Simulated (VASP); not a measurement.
Write the native input for VASP 6.6.1 that does the following.

- Task: relaxation of cell and atoms
- Functional: PBE
- Potentials or basis: VASP PAW PBE potentials, release 64 (Sn_d, F)
- Cutoff: 600 eV
- k mesh: 6 × 6 × 4
- Occupations: gaussian, width 0.1 eV
- Spin: no spin polarisation
- Dipole correction: no
- Further INCAR settings: ALGO = Normal; EDIFF = 1e-06; IBRION = 2; EDIFFG = -0.04; NSW = 90; ISIF = 3

The structure of Sn2F lies in POSCAR:

```
Sn2F
1.0
    4.2717483400      0.0000000000      0.0000000000
   -2.1358741700      3.6994425900      0.0000000000
    0.0000000000      0.0000000000      4.5555533300
Sn F
2 1
Direct
    0.6666666700      0.3333333300      0.5000000000
    0.3333333300      0.6666666700      0.5000000000
    0.0000000000      0.0000000000      0.0000000000
```

The cell was generated, and may not be a known phase.

One way to write it, as run:

INCAR

```
PREC     = Accurate       # precision mode
ENCUT    = 600            # plane-wave cutoff, eV
EDIFF    = 1E-6           # SCF threshold, eV
ISMEAR   = 0              # smearing method
SIGMA    = 0.1            # smearing width, eV
LREAL    = F              # projectors in reciprocal space
LASPH    = T              # aspherical terms in the spheres
NELM     = 80             # most SCF steps
ALGO     = Normal         # electronic algorithm
ISIF     = 3              # what is computed and relaxed
LWAVE    = F              # write WAVECAR
LCHARG   = F              # write CHGCAR
GGA      = PE             # functional
IBRION   = 2              # ionic algorithm
NSW      = 90             # ionic steps
EDIFFG   = -0.04          # ionic threshold
```

KPOINTS

```
regular mesh
0
Gamma
  6 6 4
```

Potentials or basis: VASP PAW PBE potentials, release 64 (Sn_d, F).

Launch:

```console
$ cat potpaw_PBE.64/Sn_d/POTCAR potpaw_PBE.64/F/POTCAR > POTCAR
$ mpirun -np 1 vasp_std > vasp.out
```

It gave:

```yaml
Relaxed_volume: 21.73 Å³/atom
Relaxed_cell: a = 5.081 Å, b = 5.081 Å, c = 2.915 Å, α = 90.00°, β = 90.00°, γ = 120.00°
Space_group_after_relaxing_to_0.1_Å: P6/mmm (No. 191)
Pressure_after_relaxing: 0.1 GPa
Band_gap_on_the_k_mesh: zero (an odd number of electrons rules out a gap without spin polarisation)
```

Caveat: a cell axis changed by over 15 % at a fixed basis, so the end point is rough; spin-orbit coupling is left out, which moves the levels of the heavy elements.

Wall time 5.5 min on 1 thread of Intel(R) Xeon(R) Platinum 8559C (Emerald Rapids), with other jobs on the host, peak memory 0.24 GiB.
